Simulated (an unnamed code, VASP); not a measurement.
# Two plane-wave programs on Rb

INCAR

```
AGGAC = 1.0
AGGAX = 1.0
ALDAC = 0.0
ALDAX = 1.0
ALGO = Normal
EDIFF = 1E-7
ENCUT = 520
GGA = B5
ISIF = 2
ISMEAR = -1
LASPH = T
LCHARG = T
LELF = T
LREAL = F
LVHAR = T
LWAVE = F
NBANDS = 16
NELM = 80
PREC = Accurate
SIGMA = 0.1
```

KPOINTS

```
k-points
0
Gamma
  8 8 6
```

Contents of POSCAR:

```
Rb
1.0
   -4.5252644554      4.5194817559      2.3662468509
    4.5194817559     -4.5252644554      2.3662468509
    4.6431614917      4.6431614917     -2.3768378757
Rb
2
Direct
    0.9998185559      0.0001814441      1.0000000000
    0.7501814441      0.2498185559      0.5000000000
```

Input for the unnamed code:

```yaml
crystal:
  lattice:
    - [-4.5252644554, 4.5194817559, 2.3662468509]
    - [4.5194817559, -4.5252644554, 2.3662468509]
    - [4.6431614917, 4.6431614917, -2.3768378757]
  atoms:
    - { symbol: Rb, position: [0.9998185559, 0.0001814441, 1.0] }
    - { symbol: Rb, position: [0.7501814441, 0.2498185559, 0.5] }
hamiltonian:
  xc: blyp
  pseudopotentials:
    kind: paw
    paw:
      Rb: "pseudopotentials/Rb.paw"
basis:
  ecutwfc: 420
  fft_grid_basis: typed
kpoints:
  mp_grid: { grid: [8, 8, 6], shift: [0, 0, 0] }
magnetization:
  spin_polarized: false
scf:
  occupations: { method: fermi_dirac, width: 0.1 }
  lower_state_search: "off"
output:
  stress: true
```

Alike in both runs: task single point; functional BLYP; k mesh 8 × 8 × 6; occupations fermi-dirac, width 0.1 eV; no spin polarisation.

|  | VASP | unnamed code |
| --- | --- | --- |
| version | VASP 6.6.1 | unnamed code |
| potentials or method | VASP PAW PBE potentials, release 64 (Rb_sv) | plane waves (420 eV) with PAW, scalar-relativistic |
| plane-wave cutoff (eV) | 520 | 420 |
| valence electrons in the cell | 18 | 18 |

|  | VASP | unnamed code | unnamed code less VASP |
| --- | --- | --- | --- |
| pressure (GPa) | 0.1 | 0.1 | 0.00 |

VASP's potentials were made for PBE, not for BLYP.
